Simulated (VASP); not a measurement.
The system is TlCl.

```
CELL_PARAMETERS angstrom
3.79363 0.00000 0.00000
0.00000 3.79363 0.00000
0.00000 0.00000 3.79363
ATOMIC_POSITIONS crystal
Tl 0.00000 0.00000 0.00000
Cl 0.50000 0.50000 0.50000
```

Base run:

```yaml
Program: VASP 6.6.1
Functional: r2SCAN
Potentials_or_basis: VASP PAW PBE potentials, release 64 (Tl_d, Cl)
Cutoff: 550 eV
k_mesh: 4 × 4 × 4
Occupations: gaussian, width 0.01 eV
Spin: no spin polarisation
```

Its results: band gap on the k mesh 2.42 eV, direct; pressure 1.1 GPa.

Question: The run is repeated on the same cell with these changes: functional from r2SCAN to PBE; cutoff from 550 eV to 500 eV. What comes out?

Answer: Band gap on the k mesh 1.99 eV, direct; pressure 2.3 GPa.

r2SCAN gives the wider gap, since meta-GGAs in the generalised Kohn-Sham scheme recover part of the derivative discontinuity.

Caveats: spin-orbit coupling is left out, which moves the levels of the heavy elements; the PAW data sets were made with another functional, which shifts forces and pressure a little (some runs).

A k mesh can miss the band edges.

Wall time of the runs with 2 atoms in the input: PBE single point, 3.9 s; r2SCAN single point, 19 s. They ran on one MPI rank of Intel Xeon 6975P-C (Granite Rapids). Launch command: `mpirun -np 1 vasp_std > vasp.out`. This isn't a like-for-like benchmark. The hosts were shared, so the times are rough.
